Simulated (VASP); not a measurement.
# BiAs (rocksalt type) (Fm-3m) in VASP: single point with PBE

Aim: the single point of BiAs (rocksalt type) with PBE.

All numbers are computed with VASP 6.6.1; they aren't measurements. Logs are shortened: lines on timing, memory, paths and dates and some standing lists are left out, and cuts for length are marked.

## (1) The cell of the first run

Symmetry: Fm-3m, No. 225, cubic system. The conventional cell has a = 5.600 Å, b = 5.600 Å, c = 5.600 Å, α = 90.00°, β = 90.00°, γ = 90.00°. Bi (site symmetry m-3m) has 6 As at 2.80 Å within 3.7 Å. Within 3.7 Å of As (site symmetry m-3m) lie 6 Bi at 2.80 Å.

## (2) Single point, PBE

The input, INCAR:

```
SYSTEM = BiAs
ALGO = Normal
EDIFF = 1E-6
ENCUT = 520
GGA = PE
ISIF = 2
ISMEAR = -1
ISYM = 0
LASPH = .TRUE.
LCHARG = .FALSE.
LREAL = .FALSE.
LWAVE = .FALSE.
NBANDS = 17
NELM = 100
PREC = Accurate
SIGMA = 0.05
```

The input, KPOINTS:

```
Automatic mesh
0
Gamma
  13 13 13
  0.5 0.5 0.5
```

The input, POSCAR:

```
BiAs
1.0
    0.0000000000      2.8001778019      2.8001778019
    2.8001778019      0.0000000000      2.8001778019
    2.8001778019      2.8001778019      0.0000000000
Bi As
1 1
Direct
    0.0000000000      0.0000000000      0.0000000000
    0.5000000000      0.5000000000      0.5000000000
```

Potentials or basis: VASP PAW PBE potentials, release 64 (Bi_d, As).

Started as:

```
$ cat potpaw_PBE.64/Bi_d/POTCAR potpaw_PBE.64/As/POTCAR > POTCAR
$ mpirun -np 1 vasp_std > vasp.out
```

OUTCAR:

```text
SYSTEM = BiAs
   EDIFF = 1E-6
   ENCUT = 520
   GGA = PE
   ISIF = 2
   ISMEAR = -1
   ISYM = 0
   LASPH = .TRUE.
   LREAL = .FALSE.
   NELM = 100
   PREC = Accurate

 ion  position               nearest neighbor table
   1  0.000  0.000  0.000-   2 2.80   2 2.80   2 2.80   2 2.80   2 2.80   2 2.80
   2  0.500  0.500  0.500-   1 2.80   1 2.80   1 2.80   1 2.80   1 2.80   1 2.80

IMPORTANT INFORMATION: All symmetrisations will be switched off!
NOSYMM: (Re-)initialisation of all symmetry stuff for point group C_1.

----------------------------------------------------------------------------------------

                                     Primitive cell

  volume of cell :      43.9124

  direct lattice vectors                    reciprocal lattice vectors
     0.000000000  2.800177802  2.800177802    -0.178560090  0.178560090  0.178560090
     2.800177802  0.000000000  2.800177802     0.178560090 -0.178560090  0.178560090
     2.800177802  2.800177802  0.000000000     0.178560090  0.178560090 -0.178560090

  length of vectors
     3.960049425  3.960049425  3.960049425     0.309275148  0.309275148  0.309275148

  position of ions in fractional coordinates (direct lattice)
     0.000000000  0.000000000  0.000000000
     0.500000000  0.500000000  0.500000000

  ion indices of the primitive-cell ions
   primitive index   ion index
                 1           1
                 2           2

----------------------------------------------------------------------------------------

 KPOINTS: Automatic mesh

Automatic generation of k-mesh.
 Grid dimensions read from file:
 generate k-points for:   13   13   13

 Generating k-lattice:

  Cartesian coordinates                     Fractional coordinates (reciprocal lattice)
    -0.013735392  0.013735392  0.013735392     0.076923077  0.000000000  0.000000000
     0.013735392 -0.013735392  0.013735392     0.000000000  0.076923077  0.000000000
     0.013735392  0.013735392 -0.013735392     0.000000000  0.000000000  0.076923077

  Length of vectors
     0.023790396  0.023790396  0.023790396

  Shift w.r.t. Gamma in fractional coordinates (k-lattice)
     0.500000000  0.500000000  0.500000000

 Subroutine IBZKPT returns following result:
 ===========================================

 Found   4396 irreducible k-points:

 Following reciprocal coordinates:
            Coordinates               Weight
  0.038462  0.038462  0.038462      2.000000
  0.038462  0.000000  0.000000      2.000000
  0.000000  0.000000 -0.038462      2.000000
  0.000000  0.038462  0.000000      2.000000
  0.115385  0.038462  0.038462      2.000000
  0.038462  0.115385  0.038462      2.000000
[... 16 lines left out ...]
  0.000000  0.153846 -0.038462      2.000000
  0.153846  0.000000 -0.038462      2.000000
 [... further k-points ...]
   k-points           NKPTS =   4396   k-points in BZ     NKDIM =   4396   number of bands    NBANDS=     17
   number of dos      NEDOS =    301   number of ions     NIONS =      2
   total plane-waves  NPLWV =  27000
   dimension x,y,z NGX =    30 NGY =   30 NGZ =   30
   dimension x,y,z NGXF=    60 NGYF=   60 NGZF=   60
   ions per type =               1   1
   NGX,Y,Z   is equivalent  to a cutoff of  12.59, 12.59, 12.59 a.u.
   NGXF,Y,Z  is equivalent  to a cutoff of  25.19, 25.19, 25.19 a.u.
 SYSTEM =  BiAs
   PREC   = accura    normal or accurate (medium, high low for compatibility)
   ISTART =      0    job   : 0-new  1-cont  2-samecut
   ICHARG =      2    charge: 1-file 2-atom 10-const
   ISPIN  =      1    spin polarized calculation?
   LNONCOLLINEAR =      F non collinear calculations
   LSORBIT =      F    spin-orbit coupling
   LASPH  =      T    aspherical Exc in radial PAW
   ENCUT  =  520.0 eV  38.22 Ry    6.18 a.u.   7.36  7.36  7.36*2*pi/ulx,y,z
   NELM   =    100;   NELMIN=  2; NELMDL= -5     # of ELM steps
   EDIFF  = 0.1E-05   stopping-criterion for ELM
   LREAL  =      F    real-space projection
   EDIFFG = 0.1E-04   stopping-criterion for IOM
   NSW    =      0    number of steps for IOM
   IBRION =     -1    ionic relax: 0-MD 1-quasi-New 2-CG
   NFREE  =      0    steps in history (QN), initial steepest desc. (CG)
   ISIF   =      2    stress and relaxation
   ISYM   =      0    0-nonsym 1-usesym 2-fastsym
   POTIM  = 0.5000    time-step for ionic-motion
   TEBEG  =    0.0;   TEEND  =   0.0 temperature during run
   PSTRESS=    0.0 pullay stress
   NELECT =      20.0000    total number of electrons
   NUPDOWN=      -1.0000    fix difference up-down
   EMIN   =  10.00;   EMAX   =-10.00  energy-range for DOS
   EFERMI =   0.00;   METHOD = LEGACY
   ISMEAR =    -1;   SIGMA  =   0.05  broadening in eV -4-tet -1-fermi 0-gaus
   EFERMI_NEDOS =   21; number of points for ismear=-14 and -15
   IALGO  =     38    algorithm
   IMIX   =      4    mixing-type and parameters
     AMIX     =   0.40;   BMIX     =  1.00
     AMIX_MAG =   1.60;   BMIX_MAG =  1.00
  volume/ion in A,a.u.               =      21.96       148.17
  Fermi-wavevector in a.u.,A,eV,Ry     =   1.259571  2.380244 21.585893  1.586518
  Thomas-Fermi vector in A             =   2.393124
   LORBIT       =      0    0 simple, 1 ext, 2 COOP (PROOUT), +10 PAW based schemes
   GGA     = PE    functional components
   LHFCALC =     F    Hartree Fock is set to
   AEXX    =    0.0000 exact exchange contribution
   IVDW    =     0    specifies the selected vdW correction
   LEPSILON=     F    determine dielectric tensor
   LRPA    =     F    only Hartree local field effects (RPA)
 non-spin polarized calculation
  energy-cutoff  :      520.00
  volume of cell :       43.91
 maximum number of plane-waves:      1227
 NGX is ok and might be reduce to    30

 number of electron      20.0000007 magnetization

 Free energy of the ion-electron system (eV)
  ---------------------------------------------------
  ext. energy  EPLUGINS =         0.00000000
  ---------------------------------------------------
  free energy    TOTEN  =        -7.87196938 eV

  energy without entropy =       -7.86856446  energy(sigma->0) =       -7.87026692

 E-fermi :   9.0982     XC(G=0): -10.9626

 val. band max:        9.0936268033   @ k =   0.2692   0.3462   0.2692
 cond. band min:       9.1019700341   @ k =  -0.0769   0.5000   0.0769
 fundamental gap:      0.0083432308
 Fermi energy:         9.0981600190

 k-point     1 :       0.0385    0.0385    0.0385
  band No.  band energies     occupation
      1     -14.2238      2.00000
      2     -14.2238      2.00000
      3     -14.2130      2.00000
      4     -14.2127      2.00000
      5     -14.2127      2.00000
      6      -6.4833      2.00000
[... 9 lines left out ...]
     16      14.7074      0.00000
     17      16.2424      0.00000

 k-point     2 :       0.0385    0.0000    0.0000
  band No.  band energies     occupation
      1     -14.2238      2.00000
      2     -14.2238      2.00000
      3     -14.2130      2.00000
      4     -14.2127      2.00000
      5     -14.2127      2.00000
      6      -6.4833      2.00000
[... 9 lines left out ...]
     16      14.7074      0.00000
     17      16.2424      0.00000

 k-point     3 :       0.0000    0.0000   -0.0385
  band No.  band energies     occupation
      1     -14.2238      2.00000
      2     -14.2238      2.00000
      3     -14.2130      2.00000
      4     -14.2127      2.00000
      5     -14.2127      2.00000
      6      -6.4833      2.00000
[... 9 lines left out ...]
     16      14.7074      0.00000
     17      16.2424      0.00000

 k-point     4 :       0.0000    0.0385    0.0000
  band No.  band energies     occupation
      1     -14.2238      2.00000
      2     -14.2238      2.00000
      3     -14.2130      2.00000
      4     -14.2127      2.00000
      5     -14.2127      2.00000
      6      -6.4833      2.00000
[... 9 lines left out ...]
     16      14.7074      0.00000
     17      16.2424      0.00000

 k-point     5 :       0.1154    0.0385    0.0385
  band No.  band energies     occupation
      1     -14.2262      2.00000
      2     -14.2243      2.00000
      3     -14.2129      2.00000
      4     -14.2108      2.00000
      5     -14.2091      2.00000
      6      -6.3724      2.00000
[... 9 lines left out ...]
     16      15.1514      0.00000
     17      17.1400      0.00000

 k-point     6 :       0.0385    0.1154    0.0385
  band No.  band energies     occupation
      1     -14.2262      2.00000
      2     -14.2243      2.00000
      3     -14.2129      2.00000
      4     -14.2108      2.00000
      5     -14.2091      2.00000
      6      -6.3724      2.00000
[... 9 lines left out ...]
     16      15.1514      0.00000
     17      17.1400      0.00000
[... 281 lines left out ...]
 k-point    21 :       0.1923    0.1538    0.1538
  band No.  band energies     occupation
      1     -14.2309      2.00000
      2     -14.2282      2.00000
      3     -14.2118      2.00000
      4     -14.2048      2.00000
      5     -14.2016      2.00000
      6      -6.0957      2.00000
[... 9 lines left out ...]
     16      15.7457      0.00000
     17      18.6995      0.00000

 k-point    22 :       0.0385   -0.1538    0.0000
  band No.  band energies     occupation
      1     -14.2309      2.00000
      2     -14.2282      2.00000
      3     -14.2118      2.00000
      4     -14.2048      2.00000
      5     -14.2016      2.00000
      6      -6.0957      2.00000
[... 9 lines left out ...]
     16      15.7457      0.00000
     17      18.6995      0.00000

 k-point    23 :       0.0000    0.1538   -0.0385
  band No.  band energies     occupation
      1     -14.2309      2.00000
      2     -14.2282      2.00000
      3     -14.2118      2.00000
      4     -14.2048      2.00000
      5     -14.2016      2.00000
      6      -6.0957      2.00000
[... 9 lines left out ...]
     16      15.7457      0.00000
     17      18.6996      0.00000

 k-point    24 :       0.1538    0.0000   -0.0385
  band No.  band energies     occupation
      1     -14.2309      2.00000
      2     -14.2282      2.00000
      3     -14.2118      2.00000
      4     -14.2048      2.00000
      5     -14.2016      2.00000
      6      -6.0957      2.00000
[... 9 lines left out ...]
     16      15.7457      0.00000
     17      18.6996      0.00000

 [... further k-points ...]

------------------------ aborting loop because EDIFF is reached ----------------------------------------

  FORCE on cell =-STRESS in cart. coord.  units (eV):
  Direction    XX          YY          ZZ          XY          YZ          ZX
  --------------------------------------------------------------------------------------
  -------------------------------------------------------------------------------------
  Total        6.3409847      6.3409793      6.3409804      0.0000004     -0.0000005     -0.0000000
  in kB      231.3558410    231.3556431    231.3556843      0.0000151     -0.0000180     -0.0000013
  external PRESSURE =     231.3557228 kB  Pullay stress =       0.0000000 kB

 VOLUME and BASIS-vectors are now :
 -----------------------------------------------------------------------------
  energy-cutoff  :      520.00
  volume of cell :       43.91
      direct lattice vectors                 reciprocal lattice vectors
     0.000000000  2.800177802  2.800177802    -0.178560090  0.178560090  0.178560090
     2.800177802  0.000000000  2.800177802     0.178560090 -0.178560090  0.178560090
     2.800177802  2.800177802  0.000000000     0.178560090  0.178560090 -0.178560090

 POSITION                                       TOTAL-FORCE (eV/Angst)
 -----------------------------------------------------------------------------------
      0.00000      0.00000      0.00000         0.000000     -0.000000     -0.000000
      2.80018      2.80018      2.80018        -0.000000      0.000000      0.000000
 -----------------------------------------------------------------------------------
    total drift:                                0.000000     -0.000000     -0.000000

  FREE ENERGIE OF THE ION-ELECTRON SYSTEM (eV)
  ---------------------------------------------------
  free  energy   TOTEN  =        -7.8719693760 eV

  energy  without entropy=       -7.8685644644  energy(sigma->0) =       -7.87026692
```

Run time: 37 min. Hardware: 1 thread of Intel Xeon Platinum 8488C (Sapphire Rapids), shared host; peak memory 3 GiB.

Results:

```yaml
Free_energy: -7.8720 eV
Pressure: 23.1 GPa
Band_gap_on_the_k_mesh: zero (bands 10 and 11 overlap by 0.45 eV)
```

Caveat: the cell stands under pressure; spin-orbit coupling is left out, which moves the levels of the heavy elements.
